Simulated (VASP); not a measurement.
Input of a VASP 6.6.1 run:

The input INCAR:

```
SYSTEM = TePt
PREC = Accurate
ENCUT = 500
EDIFF = 1E-6
ISMEAR = -1
SIGMA = 0.05
LREAL = .False.
LASPH = .True.
NELM = 120
ALGO = Normal
ISIF = 2
LWAVE = .False.
LCHARG = .False.
GGA = PS
NBANDS = 24
GGA_COMPAT = .False.
```

The input KPOINTS:

```
Automatic mesh
0
Gamma
  14 14 14
  0 0 0
```

The input POSCAR:

```
TePt
1.0
    1.9869027448      1.1471388345      6.9227446657
   -1.9869027448      1.1471388345      6.9227446657
    0.0000000000     -2.2942776691      6.9227446657
Te Pt
2 2
Direct
    0.9094449059      0.9094449059      0.9094449059
    0.0953701400      0.0953701400      0.0953701400
    0.6305913400      0.6305913400      0.6305913400
    0.3694086600      0.3694086600      0.3694086600
```

Potentials or basis: VASP PAW PBE potentials, release 64 (Te, Pt).

The run is started by

```console
$ cat potpaw_PBE.64/Te/POTCAR potpaw_PBE.64/Pt/POTCAR > POTCAR
$ mpirun -np 1 vasp_std > vasp.out
```

Question: Estimate the band gap on the k mesh.

Answer: Zero (bands 16 and 17 overlap by 2.39 eV).

Question: Estimate the largest force.

Answer: 0.753 eV/Å.

Stress tensor (GPa, compression positive):
```
-0.19  0.00  0.00
 0.00 -0.19  0.00
 0.00  0.00 -0.97
```

Caveat: the PAW data sets were made with another functional, which shifts forces and pressure a little; spin-orbit coupling is left out, which moves the levels of the heavy elements.

The PBEsol single point behind this (4 atoms in its input) took 36 min (wall time) on one MPI rank of virtual AMD Turin. The host was shared with other jobs, which can slow a run.
